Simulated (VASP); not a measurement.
# GaAs in VASP: settings compared, part 2 of 2

VASP 6.6.1. Earlier steps stand in the parts before.

## 3. Single point, PBE

This run uses another cell than the first one.

INCAR reads:

```
SYSTEM = GaAs
  ALGO = Normal
  DIPOL = 0.5 0.5 0.333
  EDIFF = 1E-6
  ENCUT = 400
  GGA = PE
  GGA_COMPAT = .False.
  IDIPOL = 3
  ISIF = 2
  ISMEAR = -1
  LASPH = .True.
  LCHARG = .True.
  LDIPOL = .True.
  LELF = .True.
  LREAL = .False.
  LVACPOTAV = .True.
  LVHAR = .True.
  LWAVE = .False.
  NBANDS = 16
  NELM = 120
  NELMDL = -8
  PREC = Accurate
  SIGMA = 0.02
```

KPOINTS reads:

```
k-points
0
Gamma
  12 12 1
  0 0 0
```

POSCAR reads:

```
GaAs
1.0
    3.9939325464      0.0000000000      0.0000000000
   -1.9969662732      3.4588470462      0.0000000000
    0.0000000000      0.0000000000     24.6000000000
Ga As
1 1
Direct
    0.3333333333      0.6666666667      0.3228457223
    0.6666666667      0.3333333333      0.3438209444
```

Potentials or basis: VASP PAW PBE potentials, release 64 (Ga_d, As).

Launch:

```sh
$ cat potpaw_PBE.64/Ga_d/POTCAR potpaw_PBE.64/As/POTCAR > POTCAR
$ mpirun -np 1 vasp_std > vasp.out
```

OUTCAR:

```text
SYSTEM = GaAs
   EDIFF = 1E-6
   ENCUT = 400
   GGA = PE
   ISIF = 2
   ISMEAR = -1
   LASPH = .True.
   LREAL = .False.
   NELM = 120
   NELMDL = -8
   PREC = Accurate

 ion  position               nearest neighbor table
   1  0.333  0.667  0.323-   2 2.36   2 2.36   2 2.36
   2  0.667  0.333  0.344-   1 2.36   1 2.36   1 2.36

  LATTYP: Found a hexagonal cell.
 ALAT       =     3.9939325464
 C/A-ratio  =     6.1593428818

  Lattice vectors:

 A1 = (   3.9939325464,   0.0000000000,   0.0000000000)
 A2 = (  -1.9969662732,   3.4588470462,   0.0000000000)
 A3 = (   0.0000000000,   0.0000000000,  24.6000000000)

Analysis of symmetry for initial positions (statically):
=====================================================================
 Subroutine PRICEL returns:
 Original cell was already a primitive cell.

 Routine SETGRP: Setting up the symmetry group for a
 hexagonal supercell.

 Subroutine GETGRP returns: Found  6 space group operations
 (whereof  6 operations were pure point group operations)
 out of a pool of 24 trial point group operations.

The static configuration has the point symmetry C_3v.

Analysis of symmetry for dynamics (positions and initial velocities):
=====================================================================
 Subroutine PRICEL returns:
 Original cell was already a primitive cell.

 Routine SETGRP: Setting up the symmetry group for a
 hexagonal supercell.

 Subroutine GETGRP returns: Found  6 space group operations
 (whereof  6 operations were pure point group operations)
 out of a pool of 24 trial point group operations.

The dynamic configuration has the point symmetry C_3v.

 Subroutine INISYM returns: Found  6 space group operations
 (whereof  6 operations are pure point group operations),
 and found     1 'primitive' translations

----------------------------------------------------------------------------------------

                                     Primitive cell

  volume of cell :     339.8343

  direct lattice vectors                    reciprocal lattice vectors
     3.993932546  0.000000000  0.000000000     0.250379792  0.144556840  0.000000000
    -1.996966273  3.458847046  0.000000000     0.000000000  0.289113681  0.000000000
     0.000000000  0.000000000 24.600000000     0.000000000  0.000000000  0.040650407

  length of vectors
     3.993932546  3.993932546 24.600000000     0.289113681  0.289113681  0.040650407

  position of ions in fractional coordinates (direct lattice)
     0.333333333  0.666666667  0.322845722
     0.666666667  0.333333333  0.343820944

  ion indices of the primitive-cell ions
   primitive index   ion index
                 1           1
                 2           2

----------------------------------------------------------------------------------------

 KPOINTS: k-points

Automatic generation of k-mesh.
 Grid dimensions read from file:
 generate k-points for:   12   12    1

 Generating k-lattice:

  Cartesian coordinates                     Fractional coordinates (reciprocal lattice)
     0.020864983  0.012046403  0.000000000     0.083333333  0.000000000  0.000000000
     0.000000000  0.024092807  0.000000000     0.000000000  0.083333333  0.000000000
     0.000000000  0.000000000  0.040650407     0.000000000  0.000000000  1.000000000

  Length of vectors
     0.024092807  0.024092807  0.040650407

  Shift w.r.t. Gamma in fractional coordinates (k-lattice)
     0.000000000  0.000000000  0.000000000

 Subroutine IBZKPT returns following result:
 ===========================================

 Found     19 irreducible k-points:

 Following reciprocal coordinates:
            Coordinates               Weight
  0.000000  0.000000  0.000000      1.000000
  0.083333 -0.000000  0.000000      6.000000
  0.166667 -0.000000  0.000000      6.000000
  0.250000 -0.000000  0.000000      6.000000
  0.333333 -0.000000  0.000000      6.000000
  0.416667 -0.000000  0.000000      6.000000
[... 11 lines left out ...]
  0.333333  0.250000  0.000000     12.000000
  0.333333  0.333333  0.000000      2.000000
   k-points           NKPTS =     19   k-points in BZ     NKDIM =     19   number of bands    NBANDS=     16
   number of dos      NEDOS =    301   number of ions     NIONS =      2
   total plane-waves  NPLWV = 125440
   dimension x,y,z NGX =    28 NGY =   28 NGZ =  160
   dimension x,y,z NGXF=    56 NGYF=   56 NGZF=  320
   ions per type =               1   1
   NGX,Y,Z   is equivalent  to a cutoff of  11.65, 11.65, 10.81 a.u.
   NGXF,Y,Z  is equivalent  to a cutoff of  23.31, 23.31, 21.63 a.u.
 SYSTEM =  GaAs
   PREC   = accura    normal or accurate (medium, high low for compatibility)
   ISTART =      0    job   : 0-new  1-cont  2-samecut
   ICHARG =      2    charge: 1-file 2-atom 10-const
   ISPIN  =      1    spin polarized calculation?
   LNONCOLLINEAR =      F non collinear calculations
   LSORBIT =      F    spin-orbit coupling
   LASPH  =      T    aspherical Exc in radial PAW
   ENCUT  =  400.0 eV  29.40 Ry    5.42 a.u.   6.51  6.51 40.12*2*pi/ulx,y,z
   NELM   =    120;   NELMIN=  2; NELMDL= -8     # of ELM steps
   EDIFF  = 0.1E-05   stopping-criterion for ELM
   LREAL  =      F    real-space projection
   EDIFFG = 0.1E-04   stopping-criterion for IOM
   NSW    =      0    number of steps for IOM
   IBRION =     -1    ionic relax: 0-MD 1-quasi-New 2-CG
   NFREE  =      0    steps in history (QN), initial steepest desc. (CG)
   ISIF   =      2    stress and relaxation
   ISYM   =      2    0-nonsym 1-usesym 2-fastsym
   POTIM  = 0.5000    time-step for ionic-motion
   TEBEG  =    0.0;   TEEND  =   0.0 temperature during run
   PSTRESS=    0.0 pullay stress
   NELECT =      18.0000    total number of electrons
   NUPDOWN=      -1.0000    fix difference up-down
   EMIN   =  10.00;   EMAX   =-10.00  energy-range for DOS
   EFERMI =   0.00;   METHOD = LEGACY
   ISMEAR =    -1;   SIGMA  =   0.02  broadening in eV -4-tet -1-fermi 0-gaus
   EFERMI_NEDOS =   21; number of points for ismear=-14 and -15
   IALGO  =     38    algorithm
   IMIX   =      4    mixing-type and parameters
     AMIX     =   0.40;   BMIX     =  1.00
     AMIX_MAG =   1.60;   BMIX_MAG =  1.00
  volume/ion in A,a.u.               =     169.92      1146.66
  Fermi-wavevector in a.u.,A,eV,Ry     =   0.614813  1.161829  5.142940  0.377995
  Thomas-Fermi vector in A             =   1.671959
   LORBIT       =      0    0 simple, 1 ext, 2 COOP (PROOUT), +10 PAW based schemes
   GGA     = PE    functional components
   LHFCALC =     F    Hartree Fock is set to
   AEXX    =    0.0000 exact exchange contribution
   IVDW    =     0    specifies the selected vdW correction
   LEPSILON=     F    determine dielectric tensor
   LRPA    =     F    only Hartree local field effects (RPA)
 non-spin polarized calculation
  energy-cutoff  :      400.00
  volume of cell :      339.83
 maximum number of plane-waves:      6237
 NGX is ok and might be reduce to    28
   NGX = 13   NGY = 13   NGZ = 81

 dipolmoment           0.000000      0.000000     -0.000000 electrons x Angstroem

 number of electron      18.0000007 magnetization

 dipolmoment           0.000000      0.000000      0.053777 electrons x Angstroem

 Free energy of the ion-electron system (eV)
  ---------------------------------------------------
  ext. energy  EPLUGINS =         0.00000000
  ---------------------------------------------------
  free energy    TOTEN  =        -7.44423642 eV

  energy without entropy =       -7.44423642  energy(sigma->0) =       -7.44423642

 E-fermi :  -3.6207     XC(G=0):  -1.8077

 val. band max:       -4.0341967083   @ k =   0.3333   0.3333   0.0000
 cond. band min:      -2.8404547317   @ k =   0.0000   0.0000   0.0000
 fundamental gap:      1.1937419766
 Fermi energy:        -3.6206595924

 k-point     1 :       0.0000    0.0000    0.0000
  band No.  band energies     occupation
      1     -18.6147      2.00000
      2     -18.5029      2.00000
      3     -18.5029      2.00000
      4     -18.4458      2.00000
      5     -18.4458      2.00000
      6     -15.3607      2.00000
[... 8 lines left out ...]
     15       1.1408      0.00000
     16       1.6945      0.00000
[... 324 lines left out ...]
 k-point    19 :       0.3333    0.3333    0.0000
  band No.  band energies     occupation
      1     -18.5807      2.00000
      2     -18.5246      2.00000
      3     -18.4949      2.00000
      4     -18.4562      2.00000
      5     -18.4201      2.00000
      6     -13.5783      2.00000
[... 8 lines left out ...]
     15       3.9698      0.00000
     16       4.0654      0.00000

------------------------ aborting loop because EDIFF is reached ----------------------------------------

  FORCE on cell =-STRESS in cart. coord.  units (eV):
  Direction    XX          YY          ZZ          XY          YZ          ZX
  --------------------------------------------------------------------------------------
  -------------------------------------------------------------------------------------
  Total        1.0583122      1.0583122      0.0623192      0.0000000      0.0000000      0.0000000
  in kB        4.9895018      4.9895018      0.2938093      0.0000000      0.0000000      0.0000000
  external PRESSURE =       3.4242710 kB  Pullay stress =       0.0000000 kB

 VOLUME and BASIS-vectors are now :
 -----------------------------------------------------------------------------
  energy-cutoff  :      400.00
  volume of cell :      339.83
      direct lattice vectors                 reciprocal lattice vectors
     3.993932546  0.000000000  0.000000000     0.250379792  0.144556840  0.000000000
    -1.996966273  3.458847046  0.000000000     0.000000000  0.289113681  0.000000000
     0.000000000  0.000000000 24.600000000     0.000000000  0.000000000  0.040650407

 POSITION                                       TOTAL-FORCE (eV/Angst)
 -----------------------------------------------------------------------------------
     -0.00000      2.30590      7.94200         0.000000      0.000000     -0.231872
      1.99697      1.15295      8.45800        -0.000000     -0.000000      0.231872
 -----------------------------------------------------------------------------------
    total drift:                                0.000002     -0.000001     -0.000905

  FREE ENERGIE OF THE ION-ELECTRON SYSTEM (eV)
  ---------------------------------------------------
  free  energy   TOTEN  =        -7.4442364154 eV

  energy  without entropy=       -7.4442364154  energy(sigma->0) =       -7.44423642

 vacuum level on the upper side and lower side of the slab         1.496         0.791
```

stdout:

```text
POSCAR found type information on POSCAR GaAs
 POSCAR found :  2 types and       2 ions
 scaLAPACK will be used
 LDA part: xc-table for (Slater+PW92), standard interpolation
 POSCAR, INCAR and KPOINTS ok, starting setup
 FFT: planning ... GRIDC
 FFT: planning ... GRID_SOFT
 FFT: planning ... GRID
 WAVECAR not read
 entering main loop
 -----------------------------------------------------------------------------
|                                                                             |
|           W    W    AA    RRRRR   N    N  II  N    N   GGGG   !!!           |
|           W    W   A  A   R    R  NN   N  II  NN   N  G    G  !!!           |
|           W    W  A    A  R    R  N N  N  II  N N  N  G       !!!           |
|           W WW W  AAAAAA  RRRRR   N  N N  II  N  N N  G  GGG   !            |
|           WW  WW  A    A  R   R   N   NN  II  N   NN  G    G                |
|           W    W  A    A  R    R  N    N  II  N    N   GGGG   !!!           |
|                                                                             |
|     Did not find any points to average over, which means that no vacuum     |
|     field-free region was found. Please increase the size of  your cell     |
|     in the dimension of the dipole correction to obtain accurate            |
|     workfunction values.                                                    |
|                                                                             |
 -----------------------------------------------------------------------------
```

Run time: 90 s. Hardware: 1 thread of Intel Xeon 8481C, shared host; peak memory 0.38 GiB.

Results:

```yaml
Free_energy: -7.4442 eV
Largest_force: 0.232 eV/Å
Band_gap_on_the_k_mesh: 1.19 eV (least direct gap 1.40 eV)
```

Forces in eV/Å, atoms in the order of the input:
```
Ga   0.000  0.000 -0.232
As   0.000  0.000  0.232
```

## 4. Single point, LDA

This run uses another cell than the first one.

INCAR reads:

```
ALGO = Normal ; DIPOL = 0.5 0.5 0.333
EDIFF = 1E-6 ; ENCUT = 400
GGA = CA ; GGA_COMPAT = False
IDIPOL = 3 ; ISIF = 2
ISMEAR = -1 ; LASPH = True
LCHARG = False ; LDIPOL = True
LREAL = False ; LWAVE = False
NBANDS = 16 ; NELM = 120
NELMDL = -8 ; PREC = Accurate
SIGMA = 0.02
```

KPOINTS reads:

```
k-points
0
Gamma
  6 6 1
```

POSCAR reads:

```
GaAs
1.0
    3.9519739968      0.0000000000      0.0000000000
   -1.9759869984      3.4225098763      0.0000000000
    0.0000000000      0.0000000000     24.6000000000
Ga As
1 1
Direct
    0.3333333333      0.6666666667      0.3223290718
    0.6666666667      0.3333333333      0.3443375949
```

Potentials or basis: VASP PAW LDA potentials, release 64 (Ga_d, As).

Launch:

```sh
$ cat potpaw_LDA.64/Ga_d/POTCAR potpaw_LDA.64/As/POTCAR > POTCAR
$ mpirun -np 1 vasp_std > vasp.out
```

Run time: 39 s. Hardware: 1 thread of Intel Xeon 8481C, shared host; peak memory 0.27 GiB.

The run converged. Its results:

* Free energy: -8.5408 eV
* Largest force: 0.012 eV/Å
* Band gap on the k mesh: 1.31 eV (least direct gap 1.43 eV)

Forces in eV/Å, atoms in the order of the input:
```
Ga   0.000  0.000 -0.012
As   0.000  0.000  0.012
```

Levels at points of the mesh, in eV from the valence-band top:
| k point | band 6 | band 7 | band 8 | band 9 | band 10 | band 11 | band 12 | band 13 |
| --- | --- | --- | --- | --- | --- | --- | --- | --- |
| (0.00, 0.00, 0.00) | -11.45 | -2.57 | -0.12 | -0.12 | 1.31 | 3.49 | 5.10 | 5.10 |
| (0.50, 0.00, 0.00) | -9.87 | -6.19 | -1.66 | -0.54 | 1.78 | 2.60 | 6.49 | 7.29 |

## 5. The runs side by side

| level | potentials or basis | cell | k mesh | gap on the mesh (eV) | largest force (eV/Å) |
| --- | --- | --- | --- | --- | --- |
| PBE | VASP PAW PBE potentials, release 64 (Ga_d, As) | a = 4.043, b = 4.043, c = 24.600 Å, angles 90.0, 90.0, 120.0°, 2 atoms, atomic positions A | 12 × 12 × 1 | 1.11 | 0.01 |
| PBE | VASP PAW PBE potentials, release 64 (Ga_d, As) | a = 3.994, b = 3.994, c = 24.600 Å, angles 90.0, 90.0, 120.0°, 2 atoms, atomic positions B | 12 × 12 × 1 | 1.19 | 0.23 |
| LDA | VASP PAW LDA potentials, release 64 (Ga_d, As) | a = 3.952, b = 3.952, c = 24.600 Å, angles 90.0, 90.0, 120.0°, 2 atoms, atomic positions C | 6 × 6 × 1 | 1.31 | 0.01 |

Alike in all rows: task single point; no spin polarisation; cutoff (eV) 400; smearing fermi-dirac 0.02 eV.

Absolute energies hang on the potentials; compare differences alone.
